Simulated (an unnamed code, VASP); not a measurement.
## One calculation of WSe2, two programs

```
W Se
1.0
     3.31442    0.00000    0.00000
    -1.65721    2.87038    0.00000
     0.00000    0.00000   30.69409
W Se
3 6
Direct
  0.66667 0.33333 0.00000
  0.33333 0.66667 0.76994
  0.33333 0.66667 0.23006
  0.33333 0.66667 0.05577
  0.66667 0.33333 0.82572
  0.66667 0.33333 0.28580
  0.33333 0.66667 0.94423
  0.66667 0.33333 0.71420
  0.66667 0.33333 0.17428
```

Change from the starting cell: strain +0.000 along x and y, +0.030 along z, atoms carried along.

Alike in both runs: task single point; functional r2SCAN; k mesh 12 × 12 × 1; occupations gaussian, width 0.05 eV; no spin polarisation.

|  | VASP | unnamed code |
| --- | --- | --- |
| version | VASP 6.6.1 | unnamed code |
| potentials or method | VASP PAW PBE potentials, release 64 (W_sv, Se) | scalar-relativistic, plane waves, PAW |
| plane-wave cutoff (eV) | 520 | 500 |
| valence electrons in the cell | 78 | 138 |

The unnamed code gave:

| Property | Result |
| --- | --- |
| gap on the k mesh at the Fermi level (eV) | 1.46 |
| least direct gap on the mesh (eV) | 1.71 |
| rms of the force components (eV/Å) | 0.398 |

Q: Estimate VASP's values.

A: gap on the k mesh at the Fermi level (eV): 1.46; least direct gap on the mesh (eV): 1.71; rms of the force components (eV/Å): 0.380.

VASP's potentials were made for PBE, not for r2SCAN. Atom by atom the forces differ by 0.018 eV/Å (rms over components). VASP's potentials hold 78 valence electrons a cell and the unnamed code's 138, so a difference there can come from the potentials and not from the codes.

Neither program's run includes spin-orbit coupling.

Time and hardware:

|  | VASP | unnamed code |
| --- | --- | --- |
| wall time | not given | 30 s |
| run on | 1 core | 2 threads |
| processor | AMD EPYC 7R43 (Zen 3) | virtual AMD Turin (Zen 5) |
| launch command | `mpirun -np 1 vasp_std > vasp.out` | `dft run input.yaml --threads 2 --pin off --max-ram 5120MiB --backend cpu --events-out ev --progress --plain --runs-dir out` |

Each time is that of a single run on a shared host, so it is rough. A time includes anything else that the run computed. The unnamed code was a development build.
